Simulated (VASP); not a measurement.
Crystal: Ni.

```
Ni
1.0
     0.00000    2.45346    2.45346
     2.45346    0.00000    2.45346
     2.45346    2.45346    0.00000
Ni
2
Direct
  0.12500 0.12500 0.12500
  0.87500 0.87500 0.87500
```

This isn't the form of Ni at room conditions, which is fcc.

```yaml
Program: VASP 6.6.1
Task: relaxation of cell and atoms
Functional: revPBE
Potentials_or_basis: VASP PAW PBE potentials, release 64 (Ni)
Cutoff: 600 eV
k_mesh: 11 × 11 × 11
Occupations: fermi-dirac, width 0.05 eV
Spin: collinear spin, antiferromagnetic start
Starting_moments: "[0.8, -0.8] μB"
```

At the start: pressure 15.7 GPa; volume 14.77 Å³/atom.

Task: How do energy, volume and symmetry change on relaxing?

Result: Over 3 steps the energy falls by 94.0 meV/atom and the volume is 16.95 Å³/atom (+14.8 %); space group Fd-3m (No. 227, to 0.1 Å) before and after; moment 0.00 μB per cell.

The path:
```
step  energy change (eV)  largest force (eV/Å)  pressure (GPa)  volume (Å³)
   1              0.0000                0.0000           15.71        29.54
   2             -0.1546                0.0000           -4.41        36.17
   3             -0.1880                0.0000            0.08        33.89
```

Final structure:
```
CELL_PARAMETERS angstrom
0.00000 2.56861 2.56861
2.56861 0.00000 2.56861
2.56861 2.56861 0.00000
ATOMIC_POSITIONS crystal
Ni 0.12500 0.12500 0.12500
Ni 0.87500 0.87500 0.87500
```

Caveat: the moments typed at the start vanished in this run; the PAW data sets were made with another functional, which shifts forces and pressure a little.

A run of the revPBE cell relaxation behind this (2 atoms in its input) took 2 min of wall time on one MPI rank of Intel Xeon 8481C. The command was `mpirun -np 1 vasp_std > vasp.out`. The host was shared, so the time is rough.
